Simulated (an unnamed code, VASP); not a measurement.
## Si2Ni: VASP beside the unnamed code

```
CELL_PARAMETERS angstrom
3.89812 0.00000 0.00000
-1.94906 3.37587 0.00000
0.00000 0.00000 28.68678
ATOMIC_POSITIONS crystal
Si 0.66667 0.33333 0.63314
Si 0.00000 0.00000 0.68182
Si 0.33333 0.66667 0.73837
Si 0.66667 0.33333 0.78559
Ni 0.33333 0.66667 0.65639
Ni 0.00000 0.00000 0.76196
```

Alike in both runs: task single point; functional PBEsol; k mesh 12 × 12 × 1; occupations methfessel-paxton of order 1, width 0.1 eV; no spin polarisation.

```csv
,VASP,unnamed code
version,VASP 6.6.1,unnamed code
potentials or method,"VASP PAW PBE potentials, release 64 (Si, Ni)","scalar-relativistic, plane waves, PAW"
plane-wave cutoff (eV),520,420
valence electrons in the cell,36,52
```

|  | VASP | unnamed code | unnamed code less VASP |
| --- | --- | --- | --- |
| gap on the k mesh at the Fermi level (eV) | none | none | - |
| rms of the force components (eV/Å) | 0.115 | 0.117 | +0.0022 |

VASP's potentials were made for PBE, not for PBEsol, and the unnamed code warns of the same on its side. A gap of «none» marks a metal or a gap that the smearing closes. VASP's potentials hold 36 valence electrons a cell and the unnamed code's 52, so a difference there can come from the potentials and not from the codes.

Time and hardware:

- unnamed code: 7.6 s of wall time on 4 threads of an Arm Neoverse V1, started by `dft run input.yaml --threads 4 --pin off --max-ram 11264MiB --backend cpu --events-out ev --progress --plain --runs-dir out`.

Each run was timed once on a shared host, so it is rough. A run may also have computed things that aren't shown. The unnamed code was a development build.
